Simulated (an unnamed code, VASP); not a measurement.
## Al2Ru in VASP and in the unnamed code

```
Al Ru
1.0
     0.00000    3.98765    4.38508
     2.35057    0.00000    4.38508
     2.35057    3.93817   -0.05440
Al Ru
4 2
Direct
  0.07672 0.42276 0.07862
  0.42034 0.07920 0.41889
  0.17328 0.82724 0.17138
  0.82966 0.17080 0.83111
  0.75005 0.75022 0.74945
  0.49995 0.49978 0.50055
```

Change from the starting cell: shear of c along a, cell held, atoms relaxed: -2.0 %.

Alike in both runs: functional PBEsol; k mesh 10 × 10 × 10; occupations gaussian, width 0.01 eV; no spin polarisation.

The unnamed code relaxed the structure, and its values are those at the end. VASP's run is a single point on that final structure, the one shown.

|  | VASP | unnamed code |
| --- | --- | --- |
| version | VASP 6.6.1 | unnamed code |
| potentials or method | VASP PAW PBE potentials, release 64 (Al, Ru_pv) | scalar-relativistic, plane waves, PAW |
| plane-wave cutoff (eV) | 520 | 420 |
| valence electrons in the cell | 40 | 44 |

|  | VASP | unnamed code | unnamed code less VASP |
| --- | --- | --- | --- |
| gap on the k mesh at the Fermi level (eV) | 0.04 | 0.05 | 0.000 |
| least direct gap on the mesh (eV) | 1.20 | 1.20 | +0.001 |
| pressure (GPa) | 0.0 | -0.1 | -0.08 |

VASP's potentials were made for PBE, not for PBEsol. The functional is the same, so the differences come from potentials, cutoffs and numerics. VASP's potentials hold 40 valence electrons a cell and the unnamed code's 44, so a difference there can come from the potentials and not from the codes. The unnamed code's warnings: stress scf threshold loose.

Run times:

- unnamed code: 272 s of wall time on 1 thread of an Intel Xeon Platinum 8488C (Sapphire Rapids), started by `dft run input.yaml --threads 1 --pin off --max-ram 2560MiB --backend cpu --events-out ev --progress --plain --runs-dir out`.

Each run was timed once on a shared host, so it is rough. The unnamed code's time covers its whole relaxation, of 5 steps. The unnamed code was a development build.
